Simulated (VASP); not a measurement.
Set up this calculation in VASP 6.6.1, as the native input.

- Task: single point
- Functional: PBE
- Potentials or basis: VASP PAW PBE potentials, release 64 (Si, S)
- Cutoff: 500 eV
- k mesh: 4 × 4 × 4
- Occupations: gaussian, width 0.1 eV
- Spin: no spin polarisation
- Dipole correction: no
- Further INCAR settings: ALGO = Normal; EDIFF = 1e-06; NBANDS = 22

The structure of SiS4 lies in POSCAR:

```
SiS4
1.0
    4.4994013260      0.0000000000      0.0000000000
    0.0000000000      4.4994013260      0.0000000000
    0.0000000000      0.0000000000      4.4994013260
Si S
1 4
Direct
    0.5000000000      0.5000000000      0.5000000000
    0.0000000000      0.5000000000      0.5000000000
    0.5000000000      0.0000000000      0.5000000000
    0.5000000000      0.5000000000      0.0000000000
    0.0000000000      0.0000000000      0.0000000000
```

The cell was generated, and may not be a known phase.

The input as run:

INCAR

```
PREC = Accurate ; ENCUT = 500
EDIFF = 1E-6 ; ISMEAR = 0
SIGMA = 0.1 ; LREAL = F
LASPH = T ; NELM = 120
ALGO = Normal ; ISIF = 2
LWAVE = F ; LCHARG = F
GGA = PE ; NBANDS = 22
GGA_COMPAT = F
```

KPOINTS

```
regular mesh
0
Gamma
  4 4 4
```

Potentials or basis: VASP PAW PBE potentials, release 64 (Si, S).

Run with:

```sh
$ cat potpaw_PBE.64/Si/POTCAR potpaw_PBE.64/S/POTCAR > POTCAR
$ mpirun -np 1 vasp_std > vasp.out
```

It gave:

The pressure is -0.2 GPa and the band gap on the k mesh is zero (bands 14 and 15 overlap by 0.92 eV).

Run time: 20 s on 1 thread of Intel Xeon 8259CL, with other jobs on the host, peak memory 0.2 GiB.
